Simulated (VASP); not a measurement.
# BAs (F-43m) in VASP: vibrations by perturbation theory with LDA

Aim: the vibrations by perturbation theory of BAs with LDA.

Program: VASP 6.6.1. These are calculated values, not measurements. Logs are shortened: lines on timing, memory, paths and dates and some standing lists are left out, and cuts for length are marked.

### Step 1. The cell of the first run

It takes space group F-43m (No. 216, cubic). Conventional cell: a = 4.777 Å, b = 4.777 Å, c = 4.777 Å, α = 90.00°, β = 90.00°, γ = 90.00°. Within 2.7 Å of B (site symmetry -43m) lie 4 As at 2.07 Å. Within 2.7 Å of As (site symmetry -43m) lie 4 B at 2.07 Å.

### Step 2. Vibrations by perturbation theory, LDA

INCAR reads:

```
SYSTEM = BAs
PREC = Accurate
ENCUT = 500
EDIFF = 1E-8
ISMEAR = 0
SIGMA = 0.01
LREAL = .FALSE.
LASPH = .TRUE.
NELM = 120
ALGO = Normal
ISIF = 2
LWAVE = .FALSE.
LCHARG = .FALSE.
GGA = CA
NBANDS = 11
IBRION = 8
NSW = 1
GGA_COMPAT = .FALSE.
```

KPOINTS reads:

```
regular mesh
0
G
  8 8 8
  0 0 0
```

POSCAR reads:

```
BAs
1.0
    0.0000000000      2.3885000000      2.3885000000
    2.3885000000      0.0000000000      2.3885000000
    2.3885000000      2.3885000000      0.0000000000
B As
1 1
Direct
    0.0000000000      0.0000000000      0.0000000000
    0.2500000000      0.2500000000      0.2500000000
```

Potentials or basis: VASP PAW LDA potentials, release 64 (B, As).

Run with:

```sh
$ cat potpaw_LDA.64/B/POTCAR potpaw_LDA.64/As/POTCAR > POTCAR
$ mpirun -np 1 vasp_std > vasp.out
```

OUTCAR:

```text
SYSTEM = BAs
   PREC = Accurate
   ENCUT = 500
   EDIFF = 1E-8
   ISMEAR = 0
   LREAL = .FALSE.
   LASPH = .TRUE.
   NELM = 120
   ISIF = 2
   GGA = CA
   IBRION = 8
   NSW = 1

 ion  position               nearest neighbor table
   1  0.000  0.000  0.000-   2 2.07   2 2.07   2 2.07   2 2.07
   2  0.250  0.250  0.250-   1 2.07   1 2.07   1 2.07   1 2.07

  LATTYP: Found a face centered cubic cell.
 ALAT       =     4.7770000000

  Lattice vectors:

 A1 = (   0.0000000000,   2.3885000000,   2.3885000000)
 A2 = (   2.3885000000,   0.0000000000,   2.3885000000)
 A3 = (   2.3885000000,   2.3885000000,   0.0000000000)

Analysis of symmetry for initial positions (statically):
=====================================================================
 Subroutine PRICEL returns:
 Original cell was already a primitive cell.

 Routine SETGRP: Setting up the symmetry group for a
 face centered cubic supercell.

 Subroutine GETGRP returns: Found 24 space group operations
 (whereof 24 operations were pure point group operations)
 out of a pool of 48 trial point group operations.

The static configuration has the point symmetry T_d .

Analysis of symmetry for dynamics (positions and initial velocities):
=====================================================================
 Subroutine PRICEL returns:
 Original cell was already a primitive cell.

 Routine SETGRP: Setting up the symmetry group for a
 face centered cubic supercell.

 Subroutine GETGRP returns: Found 24 space group operations
 (whereof 24 operations were pure point group operations)
 out of a pool of 48 trial point group operations.

The dynamic configuration has the point symmetry T_d .

 Subroutine INISYM returns: Found 24 space group operations
 (whereof 24 operations are pure point group operations),
 and found     1 'primitive' translations

----------------------------------------------------------------------------------------

                                     Primitive cell

  volume of cell :      27.2525

  direct lattice vectors                    reciprocal lattice vectors
     0.000000000  2.388500000  2.388500000    -0.209336404  0.209336404  0.209336404
     2.388500000  0.000000000  2.388500000     0.209336404 -0.209336404  0.209336404
     2.388500000  2.388500000  0.000000000     0.209336404  0.209336404 -0.209336404

  length of vectors
     3.377849094  3.377849094  3.377849094     0.362581287  0.362581287  0.362581287

  position of ions in fractional coordinates (direct lattice)
     0.000000000  0.000000000  0.000000000
     0.250000000  0.250000000  0.250000000

  ion indices of the primitive-cell ions
   primitive index   ion index
                 1           1
                 2           2

----------------------------------------------------------------------------------------

 KPOINTS: regular mesh

Automatic generation of k-mesh.
 Grid dimensions read from file:
 generate k-points for:    8    8    8

 Generating k-lattice:

  Cartesian coordinates                     Fractional coordinates (reciprocal lattice)
    -0.026167050  0.026167050  0.026167050     0.125000000  0.000000000  0.000000000
     0.026167050 -0.026167050  0.026167050     0.000000000  0.125000000  0.000000000
     0.026167050  0.026167050 -0.026167050     0.000000000  0.000000000  0.125000000

  Length of vectors
     0.045322661  0.045322661  0.045322661

  Shift w.r.t. Gamma in fractional coordinates (k-lattice)
     0.000000000  0.000000000  0.000000000

 Subroutine IBZKPT returns following result:
 ===========================================

[... 81 lines left out ...]
  volume of cell :       27.25
 maximum number of plane-waves:       701
 NGX is ok and might be reduce to    28

--------------------------------------- Ionic step        1  -------------------------------------------

 number of electron       8.0000000 magnetization

 Free energy of the ion-electron system (eV)
  ---------------------------------------------------
  ext. energy  EPLUGINS =         0.00000000
  ---------------------------------------------------
  free energy    TOTEN  =       -12.91843257 eV

  energy without entropy =      -12.91843257  energy(sigma->0) =      -12.91843257

 E-fermi :   6.2013     XC(G=0): -10.7837

 val. band max:        6.1578312217   @ k =   0.0000   0.0000   0.0000
 cond. band min:       7.2944111798   @ k =   0.3750   0.3750   0.0000
 fundamental gap:      1.1365799581
 Fermi energy:         6.2013217733

 k-point     1 :       0.0000    0.0000    0.0000
  band No.  band energies     occupation
      1      -9.2191      2.00000
      2       6.1578      2.00000
      3       6.1578      2.00000
      4       6.1578      2.00000
      5       9.4067      0.00000
      6       9.4067      0.00000
      7       9.4067      0.00000
      8      10.8504      0.00000
      9      15.5135      0.00000
     10      19.1899      0.00000
     11      19.1899      0.00000
[... 309 lines left out ...]
 k-point    24 :      -0.3750    0.2500    0.1250
  band No.  band energies     occupation
      1      -5.7981      2.00000
      2      -2.0803      2.00000
      3       1.6089      2.00000
      4       3.0836      2.00000
      5      10.0698      0.00000
      6      10.8817      0.00000
      7      13.5495      0.00000
      8      15.0957      0.00000
      9      16.4041      0.00000
     10      20.2649      0.00000
     11      21.2533      0.00000

 [... further k-points ...]

------------------------ aborting loop because EDIFF is reached ----------------------------------------

  FORCE on cell =-STRESS in cart. coord.  units (eV):
  Direction    XX          YY          ZZ          XY          YZ          ZX
  --------------------------------------------------------------------------------------
  -------------------------------------------------------------------------------------
  Total       -0.5244562     -0.5244562     -0.5244562      0.0000000      0.0000000     -0.0000000
  in kB      -30.8328807    -30.8328807    -30.8328807      0.0000000      0.0000000     -0.0000000
  external PRESSURE =     -30.8328807 kB  Pullay stress =       0.0000000 kB

 VOLUME and BASIS-vectors are now :
 -----------------------------------------------------------------------------
  energy-cutoff  :      500.00
  volume of cell :       27.25
      direct lattice vectors                 reciprocal lattice vectors
     0.000000000  2.388500000  2.388500000    -0.209336404  0.209336404  0.209336404
     2.388500000  0.000000000  2.388500000     0.209336404 -0.209336404  0.209336404
     2.388500000  2.388500000  0.000000000     0.209336404  0.209336404 -0.209336404

 POSITION                                       TOTAL-FORCE (eV/Angst)
 -----------------------------------------------------------------------------------
      0.00000      0.00000      0.00000         0.000000      0.000000      0.000000
      1.19425      1.19425      1.19425        -0.000000     -0.000000     -0.000000
 -----------------------------------------------------------------------------------
    total drift:                               -0.000000     -0.000000     -0.000000

  FREE ENERGIE OF THE ION-ELECTRON SYSTEM (eV)
  ---------------------------------------------------
  free  energy   TOTEN  =       -12.9184325749 eV

  energy  without entropy=      -12.9184325749  energy(sigma->0) =      -12.91843257

[... ionic steps 2 to 3 ...]

--------------------------------------- Ionic step        4  -------------------------------------------

------------------------ aborting loop because EDIFF is reached ----------------------------------------

[... ionic steps 5 to 6 ...]

--------------------------------------- Ionic step        7  -------------------------------------------

 Free energy of the ion-electron system (eV)
  ---------------------------------------------------
  ---------------------------------------------------
  free energy    TOTEN  =        -0.03782388 eV

  energy without entropy =       -0.03782388

------------------------ aborting loop because EDIFF is reached ----------------------------------------

 INTERNAL STRAIN TENSOR  FOR ION    2  DIRECTION 1   (eV/Angst):
 -----------------------------------------------------------------------------
     0.00666  0.00000  0.00000
     0.00000 -0.00074 -6.35241
     0.00000 -6.35241 -0.00074

 INTERNAL STRAIN TENSOR FOR ION    2 for displacements in x,y,z  (eV/Angst):
          X           Y           Z          XY          YZ          ZX
  --------------------------------------------------------------------------------
  x     0.00000     0.00000     0.00000     0.00000    -6.35241     0.00000
  y     0.00000     0.00000     0.00000     0.00000     0.00000    -6.35241
  z     0.00000     0.00000     0.00000    -6.35241     0.00000     0.00000

 SECOND DERIVATIVES (NOT SYMMETRIZED)
 ------------------------------------
               1X          1Y          1Z          2X          2Y          2Z
  1X   -16.311204    0.000000    0.000000   16.311204    0.000000    0.000000
  1Y     0.000000  -16.311204    0.000000    0.000000   16.311204    0.000000
  1Z     0.000000    0.000000  -16.311204    0.000000    0.000000   16.311204
  2X    16.316035    0.000000    0.000000  -16.316035    0.000000    0.000000
  2Y     0.000000   16.316035    0.000000    0.000000  -16.316035    0.000000
  2Z     0.000000    0.000000   16.316035    0.000000    0.000000  -16.316035

 Eigenvectors and eigenvalues of the dynamical matrix
 ----------------------------------------------------

   1 f  =   20.541788 THz   129.067860 2PiTHz  685.200288 cm-1    84.953970 meV
             X         Y         Z           dx          dy          dz
      0.000000  0.000000  0.000000     0.931476   -0.078866   -0.000414
      1.194250  1.194250  1.194250    -0.353887    0.029963    0.000157
[... 21 lines left out ...]
   6 f/i=    0.001010 THz     0.006344 2PiTHz    0.033681 cm-1     0.004176 meV
             X         Y         Z           dx          dy          dz
      0.000000  0.000000  0.000000     0.016843    0.353977   -0.023459
      1.194250  1.194250  1.194250     0.044334    0.931713   -0.061748

--------------------------------------------------------------------------------------------------------

 ELASTIC MODULI CONTR FROM IONIC RELAXATION (kBar)
 Direction    XX          YY          ZZ          XY          YZ          ZX
 --------------------------------------------------------------------------------
 XX          -0.0000     -0.0000     -0.0000     -0.0000      0.0000     -0.0000
 YY          -0.0000     -0.0000     -0.0000     -0.0000     -0.0000      0.0000
 ZZ          -0.0000     -0.0000     -0.0000      0.0000     -0.0000     -0.0000
 XY          -0.0000     -0.0000      0.0000   -153.6720      0.0000      0.0000
 YZ           0.0000     -0.0000     -0.0000      0.0000   -153.6720      0.0000
 ZX          -0.0000      0.0000     -0.0000      0.0000      0.0000   -153.6720
 --------------------------------------------------------------------------------
```

It took 2.3 min on 1 thread of Intel Xeon (Emerald Rapids), shared host; peak memory 0.21 GiB.

What came out:

```yaml
Highest_phonon_frequency_at_Γ_LO-TO_splitting_left_out: 685 cm⁻¹
```

Phonon frequencies in cm⁻¹ (negative: imaginary):
```tsv
q point	frequencies
(0.000, 0.000, 0.000)	0 0 0 685 685 685
```

Caveat: the cell stands under pressure or tension, which shifts response properties.
